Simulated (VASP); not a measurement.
# WS2 (P6_3/mmc) in VASP: a series of runs

Runs on WS2. Level: PBE. Tasks: single point, relaxation of shape and atoms at fixed volume.

All numbers are computed with VASP 6.6.1; they aren't measurements. Logs are shortened: lines on timing, memory, paths and dates and some standing lists are left out, and cuts for length are marked.

**1. The cell of the first run**

Symmetry: P6_3/mmc, No. 194, hexagonal system. Conventional cell: a = 3.187 Å, b = 3.187 Å, c = 15.755 Å, α = 90.00°, β = 90.00°, γ = 120.00°. Within 3.2 Å of W (site symmetry -6m2) lie 6 S at 2.42 Å and 6 W at 3.19 Å. Within 3.2 Å of S (site symmetry 3m) lie 3 W at 2.42 Å and 7 S at 3.14 to 3.19 Å.

**2. Single point, PBE (volume scaled by 1.06, then relaxed in part)**

The input, INCAR:

```
SYSTEM = WS2
PREC = Accurate
ENCUT = 520
EDIFF = 1E-7
ISMEAR = 0
SIGMA = 0.02
LREAL = .FALSE.
LASPH = .TRUE.
NELM = 100
ALGO = Normal
ISIF = 2
LWAVE = .FALSE.
LCHARG = .FALSE.
GGA = PE
NBANDS = 35
```

The input, KPOINTS:

```
Automatic mesh
0
G
  12 12 2
  0 0 0
```

The input, POSCAR:

```
WS2
1.0
    3.1870337023      0.0000000000      0.0000000000
   -1.5935168512      2.7600521489      0.0000000000
    0.0000000000      0.0000000000     15.7545055484
W S
2 4
Direct
    0.3333333333      0.6666666667      0.2500000000
    0.6666666667      0.3333333333      0.7500000000
    0.3333333333      0.6666666667      0.6502638998
    0.6666666667      0.3333333333      0.1502638998
    0.3333333333      0.6666666667      0.8497361002
    0.6666666667      0.3333333333      0.3497361002
```

Potentials or basis: VASP PAW PBE potentials, release 64 (W_sv, S).

On the command line:

```bash
$ cat potpaw_PBE.64/W_sv/POTCAR potpaw_PBE.64/S/POTCAR > POTCAR
$ mpirun -np 1 vasp_std > vasp.out
```

OUTCAR:

```text
SYSTEM = WS2
   PREC = Accurate
   ENCUT = 520
   EDIFF = 1E-7
   ISMEAR = 0
   LREAL = .FALSE.
   LASPH = .TRUE.
   NELM = 100
   ISIF = 2
   GGA = PE

 ion  position               nearest neighbor table
   1  0.333  0.667  0.250-   4 2.42   6 2.42   4 2.42   6 2.42   4 2.42   6 2.42
   2  0.667  0.333  0.750-   3 2.42   5 2.42   3 2.42   5 2.42   3 2.42   5 2.42
   3  0.333  0.667  0.650-   2 2.42   2 2.42   2 2.42
   4  0.667  0.333  0.150-   1 2.42   1 2.42   1 2.42
   5  0.333  0.667  0.850-   2 2.42   2 2.42   2 2.42
   6  0.667  0.333  0.350-   1 2.42   1 2.42   1 2.42

  LATTYP: Found a hexagonal cell.
 ALAT       =     3.1870337023
 C/A-ratio  =     4.9433131306

  Lattice vectors:

 A1 = (   3.1870337023,   0.0000000000,   0.0000000000)
 A2 = (  -1.5935168512,   2.7600521489,   0.0000000000)
 A3 = (   0.0000000000,   0.0000000000,  15.7545055484)

Analysis of symmetry for initial positions (statically):
=====================================================================
 Subroutine PRICEL returns:
 Original cell was already a primitive cell.

 Routine SETGRP: Setting up the symmetry group for a
 hexagonal supercell.

 Subroutine GETGRP returns: Found 24 space group operations
 (whereof 12 operations were pure point group operations)
 out of a pool of 24 trial point group operations.

The static configuration has the point symmetry D_3d.
 The point group associated with its full space group is D_6h.

Analysis of symmetry for dynamics (positions and initial velocities):
=====================================================================
 Subroutine PRICEL returns:
 Original cell was already a primitive cell.

 Routine SETGRP: Setting up the symmetry group for a
 hexagonal supercell.

 Subroutine GETGRP returns: Found 24 space group operations
 (whereof 12 operations were pure point group operations)
 out of a pool of 24 trial point group operations.

The dynamic configuration has the point symmetry D_3d.
 The point group associated with its full space group is D_6h.

 Subroutine INISYM returns: Found 24 space group operations
 (whereof 12 operations are pure point group operations),
 and found     1 'primitive' translations

----------------------------------------------------------------------------------------

                                     Primitive cell

[... 94 lines left out ...]
   LSORBIT =      F    spin-orbit coupling
   LASPH  =      T    aspherical Exc in radial PAW
   ENCUT  =  520.0 eV  38.22 Ry    6.18 a.u.   5.93  5.93 29.29*2*pi/ulx,y,z
   NELM   =    100;   NELMIN=  2; NELMDL= -5     # of ELM steps
   EDIFF  = 0.1E-06   stopping-criterion for ELM
   LREAL  =      F    real-space projection
   EDIFFG = 0.1E-05   stopping-criterion for IOM
   NSW    =      0    number of steps for IOM
   IBRION =     -1    ionic relax: 0-MD 1-quasi-New 2-CG
   NFREE  =      0    steps in history (QN), initial steepest desc. (CG)
   ISIF   =      2    stress and relaxation
   ISYM   =      2    0-nonsym 1-usesym 2-fastsym
   POTIM  = 0.5000    time-step for ionic-motion
   TEBEG  =    0.0;   TEEND  =   0.0 temperature during run
   PSTRESS=    0.0 pullay stress
   NELECT =      52.0000    total number of electrons
   NUPDOWN=      -1.0000    fix difference up-down
   EMIN   =  10.00;   EMAX   =-10.00  energy-range for DOS
   EFERMI =   0.00;   METHOD = LEGACY
   ISMEAR =     0;   SIGMA  =   0.02  broadening in eV -4-tet -1-fermi 0-gaus
   EFERMI_NEDOS =   21; number of points for ismear=-14 and -15
   IALGO  =     38    algorithm
   IMIX   =      4    mixing-type and parameters
     AMIX     =   0.40;   BMIX     =  1.00
     AMIX_MAG =   1.60;   BMIX_MAG =  1.00
  volume/ion in A,a.u.               =      23.10       155.87
  Fermi-wavevector in a.u.,A,eV,Ry     =   1.180791  2.231371 18.970160  1.394267
  Thomas-Fermi vector in A             =   2.317077
   LORBIT       =      0    0 simple, 1 ext, 2 COOP (PROOUT), +10 PAW based schemes
   GGA     = PE    functional components
   LHFCALC =     F    Hartree Fock is set to
   AEXX    =    0.0000 exact exchange contribution
   IVDW    =     0    specifies the selected vdW correction
   LEPSILON=     F    determine dielectric tensor
   LRPA    =     F    only Hartree local field effects (RPA)
 non-spin polarized calculation
 Gauss-broadening in eV      SIGMA  =   0.02
  energy-cutoff  :      520.00
  volume of cell :      138.58
 maximum number of plane-waves:      3758
 NGX is ok and might be reduce to    24
   NGX = 11   NGY = 11   NGZ = 59

 number of electron      52.0000007 magnetization

 Free energy of the ion-electron system (eV)
  ---------------------------------------------------
  ext. energy  EPLUGINS =         0.00000000
  ---------------------------------------------------
  free energy    TOTEN  =       -47.36215832 eV

  energy without entropy =      -47.36215832  energy(sigma->0) =      -47.36215832

 E-fermi :   4.2967     XC(G=0):  -9.0896

 val. band max:        4.0334422039   @ k =   0.0000   0.0000   0.0000
 cond. band min:       5.7570347461   @ k =   0.3333   0.3333   0.5000
 fundamental gap:      1.7235925422
 Fermi energy:         4.2967366345

 k-point     1 :       0.0000    0.0000    0.0000
  band No.  band energies     occupation
      1     -70.0999      2.00000
      2     -70.0998      2.00000
      3     -34.3284      2.00000
      4     -34.3284      2.00000
      5     -34.1837      2.00000
      6     -34.1837      2.00000
[... 901 lines left out ...]
     34       8.3815      0.00000
     35      10.5689      0.00000

 [... further k-points ...]
[... 5 lines left out ...]
  --------------------------------------------------------------------------------------
  -------------------------------------------------------------------------------------
  Total        0.0054639      0.0054639     -0.0637758     -0.0000000      0.0000000      0.0000000
  in kB        0.0631692      0.0631692     -0.7373225     -0.0000000      0.0000000      0.0000000
  external PRESSURE =      -0.2036613 kB  Pullay stress =       0.0000000 kB

 VOLUME and BASIS-vectors are now :
 -----------------------------------------------------------------------------
  energy-cutoff  :      520.00
  volume of cell :      138.58
      direct lattice vectors                 reciprocal lattice vectors
     3.187033702  0.000000000  0.000000000     0.313771392  0.181155997  0.000000000
    -1.593516851  2.760052149  0.000000000     0.000000000  0.362311995  0.000000000
     0.000000000  0.000000000 15.754505548     0.000000000  0.000000000  0.063473906

 POSITION                                       TOTAL-FORCE (eV/Angst)
 -----------------------------------------------------------------------------------
     -0.00000      1.84003      3.93863        -0.000000      0.000000      0.000000
      1.59352      0.92002     11.81588         0.000000     -0.000000      0.000000
     -0.00000      1.84003     10.24459        -0.000000      0.000000     -0.006270
      1.59352      0.92002      2.36733         0.000000     -0.000000     -0.006270
     -0.00000      1.84003     13.38717        -0.000000      0.000000      0.006270
      1.59352      0.92002      5.50992         0.000000     -0.000000      0.006270
 -----------------------------------------------------------------------------------
    total drift:                               -0.000000      0.000000     -0.000000

  FREE ENERGIE OF THE ION-ELECTRON SYSTEM (eV)
  ---------------------------------------------------
  free  energy   TOTEN  =       -47.3621583223 eV

  energy  without entropy=      -47.3621583223  energy(sigma->0) =      -47.36215832
```

OSZICAR:

```text
N       E                     dE             d eps       ncg     rms          rms(c)
DAV:   1     0.514655597877E+03    0.51466E+03   -0.28280E+04  2964   0.142E+03
DAV:   2    -0.168130036294E+02   -0.53147E+03   -0.51358E+03  3189   0.387E+02
DAV:   3    -0.492641207957E+02   -0.32451E+02   -0.31992E+02  3349   0.921E+01
DAV:   4    -0.501635256049E+02   -0.89940E+00   -0.89466E+00  3309   0.161E+01
DAV:   5    -0.501890371720E+02   -0.25512E-01   -0.25494E-01  3288   0.283E+00    0.367E+01
DAV:   6    -0.477386904246E+02    0.24503E+01   -0.89460E+00  3030   0.197E+01    0.157E+01
DAV:   7    -0.474993261852E+02    0.23936E+00   -0.24883E+00  3028   0.833E+00    0.651E+00
DAV:   8    -0.473634337482E+02    0.13589E+00   -0.36836E-01  3102   0.418E+00    0.179E+00
DAV:   9    -0.473645115565E+02   -0.10778E-02   -0.46356E-02  3211   0.110E+00    0.997E-01
DAV:  10    -0.473625154020E+02    0.19962E-02   -0.18857E-02  3113   0.882E-01    0.275E-01
DAV:  11    -0.473621301581E+02    0.38524E-03   -0.26845E-03  2890   0.302E-01    0.149E-01
DAV:  12    -0.473621385022E+02   -0.83441E-05   -0.18067E-04  3489   0.638E-02    0.417E-02
DAV:  13    -0.473621583792E+02   -0.19877E-04   -0.84552E-05  2823   0.473E-02    0.443E-02
DAV:  14    -0.473621574864E+02    0.89278E-06   -0.28831E-05  3211   0.264E-02    0.153E-02
DAV:  15    -0.473621580965E+02   -0.61009E-06   -0.44702E-06  2895   0.134E-02    0.679E-03
DAV:  16    -0.473621582968E+02   -0.20024E-06   -0.56688E-07  2829   0.349E-03    0.438E-03
DAV:  17    -0.473621583223E+02   -0.25577E-07   -0.65216E-08  1661   0.156E-03
   1 F= -.47362158E+02 E0= -.47362158E+02  d E =-.211608E-79
```

stdout:

```text
POSCAR found type information on POSCAR W S
 POSCAR found :  2 types and       6 ions
 scaLAPACK will be used
 LDA part: xc-table for (Slater+PW92), standard interpolation
 POSCAR, INCAR and KPOINTS ok, starting setup
 FFT: planning ... GRIDC
 FFT: planning ... GRID_SOFT
 FFT: planning ... GRID
 WAVECAR not read
 entering main loop
```

Run time: 84 s. Hardware: 1 thread of Intel Xeon 6975P-C (Granite Rapids), shared host; peak memory 0.32 GiB.

What came out:

```
Free energy            : -47.3622 eV
Pressure               : 0.0 GPa
Largest force          : 0.006 eV/Å
Band gap on the k mesh : 1.72 eV, indirect (least direct gap 1.81 eV)
```

Forces on the atoms (eV/Å):
```
W    0.000  0.000  0.000
W    0.000  0.000  0.000
S    0.000  0.000 -0.006
S    0.000  0.000 -0.006
S    0.000  0.000  0.006
S    0.000  0.000  0.006
```

Stress tensor (GPa, compression positive):
```
 0.01  0.00  0.00
 0.00  0.01  0.00
 0.00  0.00 -0.07
```

Levels at points of the mesh, in eV from the valence-band top:
| k point | band 22 | band 23 | band 24 | band 25 | band 26 | band 27 | band 28 | band 29 | band 30 | band 31 |
| --- | --- | --- | --- | --- | --- | --- | --- | --- | --- | --- |
| (0.00, 0.00, 0.00) | -1.71 | -1.71 | -1.71 | -0.27 | 0.00 | 2.78 | 2.78 | 2.78 | 2.78 | 2.93 |
| (0.50, 0.00, 0.00) | -2.23 | -1.37 | -1.37 | -1.02 | -1.02 | 2.74 | 2.75 | 3.17 | 3.21 | 3.87 |
| (0.00, 0.00, 0.50) | -1.71 | -1.71 | -1.71 | -0.12 | -0.12 | 2.78 | 2.78 | 2.78 | 2.78 | 2.93 |
| (0.50, 0.00, 0.50) | -2.23 | -1.37 | -1.37 | -1.02 | -1.02 | 2.75 | 2.75 | 3.19 | 3.19 | 3.94 |

Caveat: the cell differs from its parent crystal (volume scaled by 1.06, then relaxed in part); spin-orbit coupling is left out, which moves the levels of the heavy elements; this functional lacks dispersion, which binds the layers, so the pressure and a relaxed spacing across them are unreliable. A k mesh can miss the band edges.

**3. Relaxation of shape and atoms at fixed volume, PBE (volume scaled by 0.94)**

The input, INCAR:

```
SYSTEM = WS2
PREC = Accurate
ENCUT = 600
EDIFF = 1E-7
ISMEAR = 0
SIGMA = 0.02
LREAL = .False.
LASPH = .True.
NELM = 60
ALGO = Normal
ISIF = 4
LWAVE = .False.
LCHARG = .False.
GGA = PE
IBRION = 2
NSW = 50
EDIFFG = -0.01
```

The input, KPOINTS:

```
Automatic mesh
0
Gamma
  12 12 2
  0 0 0
```

The input, POSCAR:

```
WS2
1.0
    3.1549371150      0.0000000000      0.0000000000
   -1.5774685575      2.7322556890      0.0000000000
    0.0000000000      0.0000000000     14.2566885968
W S
2 4
Direct
    0.3333333333      0.6666666667      0.2500000000
    0.6666666667      0.3333333333      0.7500000000
    0.3333333333      0.6666666667      0.6409833606
    0.6666666667      0.3333333333      0.1409833606
    0.3333333333      0.6666666667      0.8590166394
    0.6666666667      0.3333333333      0.3590166394
```

Potentials or basis: VASP PAW PBE potentials, release 64 (W_sv, S).

On the command line:

```bash
$ cat potpaw_PBE.64/W_sv/POTCAR potpaw_PBE.64/S/POTCAR > POTCAR
$ mpirun -np 1 vasp_std > vasp.out
```

OUTCAR:

```text
SYSTEM = WS2
   PREC = Accurate
   ENCUT = 600
   EDIFF = 1E-7
   ISMEAR = 0
   LREAL = .False.
   LASPH = .True.
   NELM = 60
   ISIF = 4
   GGA = PE
   IBRION = 2
   NSW = 50
   EDIFFG = -0.01

 ion  position               nearest neighbor table
   1  0.333  0.667  0.250-   4 2.39   6 2.39   4 2.39   6 2.39   4 2.39   6 2.39
   2  0.667  0.333  0.750-   3 2.39   5 2.39   3 2.39   5 2.39   3 2.39   5 2.39
   3  0.333  0.667  0.641-   2 2.39   2 2.39   2 2.39
   4  0.667  0.333  0.141-   1 2.39   1 2.39   1 2.39
   5  0.333  0.667  0.859-   2 2.39   2 2.39   2 2.39
   6  0.667  0.333  0.359-   1 2.39   1 2.39   1 2.39

  LATTYP: Found a hexagonal cell.
[... 473 lines left out ...]
--------------------------------------- Ionic step        8  -------------------------------------------

 number of electron      52.0000002 magnetization

 Free energy of the ion-electron system (eV)
  ---------------------------------------------------
  ext. energy  EPLUGINS =         0.00000000
  ---------------------------------------------------
  free energy    TOTEN  =       -47.36168871 eV

  energy without entropy =      -47.36168871  energy(sigma->0) =      -47.36168871

 E-fermi :   5.5371     XC(G=0):  -9.9481

 val. band max:        5.4549311623   @ k =   0.0000   0.0000   0.0000
 cond. band min:       6.9776630574   @ k =   0.1667   0.1667   0.0000
 fundamental gap:      1.5227318951
 Fermi energy:         5.5370712510

 k-point     1 :       0.0000    0.0000    0.0000
  band No.  band energies     occupation
      1     -68.8696      2.00000
      2     -68.8696      2.00000
      3     -33.0988      2.00000
      4     -33.0988      2.00000
      5     -32.9536      2.00000
      6     -32.9536      2.00000
[... 805 lines left out ...]
     30       7.7428      0.00000
     31       8.8500      0.00000

 [... further k-points ...]
[... 5 lines left out ...]
  --------------------------------------------------------------------------------------
  -------------------------------------------------------------------------------------
  Total        0.1094364      0.1094364      0.1470437      0.0000000     -0.0000000      0.0000000
  in kB        1.4267291      1.4267291      1.9170180      0.0000000     -0.0000000      0.0000000
  external PRESSURE =       1.5901587 kB  Pullay stress =       0.0000000 kB
[... 21 lines left out ...]
  FREE ENERGIE OF THE ION-ELECTRON SYSTEM (eV)
  ---------------------------------------------------
  free  energy   TOTEN  =       -47.3616887096 eV

  energy  without entropy=      -47.3616887096  energy(sigma->0) =      -47.36168871

 reached required accuracy - stopping structural energy minimisation
```

OSZICAR:

```text
N       E                     dE             d eps       ncg     rms          rms(c)
DAV:   1     0.564621003113E+03    0.56462E+03   -0.30896E+04  2620   0.182E+03
DAV:   2    -0.124023168171E+02   -0.57702E+03   -0.56495E+03  2865   0.462E+02
DAV:   3    -0.489794120944E+02   -0.36577E+02   -0.36026E+02  2970   0.106E+02
[... 79 lines left out ...]
DAV:   1    -0.473616745236E+02   -0.12974E-04   -0.31491E-03  2454   0.218E-01    0.556E-02
DAV:   2    -0.473616884195E+02   -0.13896E-04   -0.15948E-04  2851   0.559E-02    0.227E-02
DAV:   3    -0.473616883053E+02    0.11416E-06   -0.33644E-06  2508   0.107E-02    0.158E-02
DAV:   4    -0.473616889625E+02   -0.65715E-06   -0.22875E-06  2716   0.787E-03    0.491E-03
DAV:   5    -0.473616887159E+02    0.24660E-06   -0.57290E-07  2390   0.438E-03    0.222E-03
DAV:   6    -0.473616887096E+02    0.62819E-08   -0.44351E-08  1486   0.122E-03
   8 F= -.47361689E+02 E0= -.47361689E+02  d E =-.322311E-04
```

Wall time 9.9 min (1 thread of Intel Xeon 6975P-C (Granite Rapids), shared host); peak memory 0.4 GiB.

What came out:

```yaml
Free_energy: -47.3617 eV
Energy_gained_by_relaxing: 8.7 meV/atom
Ionic_steps: 8
Pressure_after_relaxing: 0.2 GPa
Band_gap_on_the_k_mesh: 1.52 eV, indirect (least direct gap 1.79 eV)
```

The path:
```tsv
step	energy change (eV)	largest force (eV/Å)	pressure (GPa)	volume (Å³)
1	0.0000	0.5817	4.56	122.89
2	-0.0295	0.0217	1.85	122.89
3	-0.0297	0.0273	2.08	122.89
4	-0.0460	0.0226	1.20	122.89
5	-0.0520	0.0185	0.28	122.89
6	-0.0519	0.0183	0.24	122.89
7	-0.0520	0.0159	0.09	122.89
8	-0.0520	0.0010	0.16	122.89
```

Final structure:
```cif
data_structure
_symmetry_space_group_name_H-M 'P 1'
_symmetry_Int_Tables_number 1
_cell_length_a 3.1866
_cell_length_b 3.1866
_cell_length_c 13.9744
_cell_angle_alpha 90.000
_cell_angle_beta 90.000
_cell_angle_gamma 120.000
_cell_volume 122.89
loop_
_atom_site_label
_atom_site_type_symbol
_atom_site_fract_x
_atom_site_fract_y
_atom_site_fract_z
_atom_site_occupancy
W1 W 0.33333 0.66667 0.25000 1
W2 W 0.66667 0.33333 0.75000 1
S1 S 0.33333 0.66667 0.63757 1
S2 S 0.66667 0.33333 0.13757 1
S3 S 0.33333 0.66667 0.86243 1
S4 S 0.66667 0.33333 0.36243 1
```

Caveat: the cell differs from its parent crystal (volume scaled by 0.94); spin-orbit coupling is left out, which moves the levels of the heavy elements; this functional lacks dispersion, which binds the layers, so the pressure and a relaxed spacing across them are unreliable.
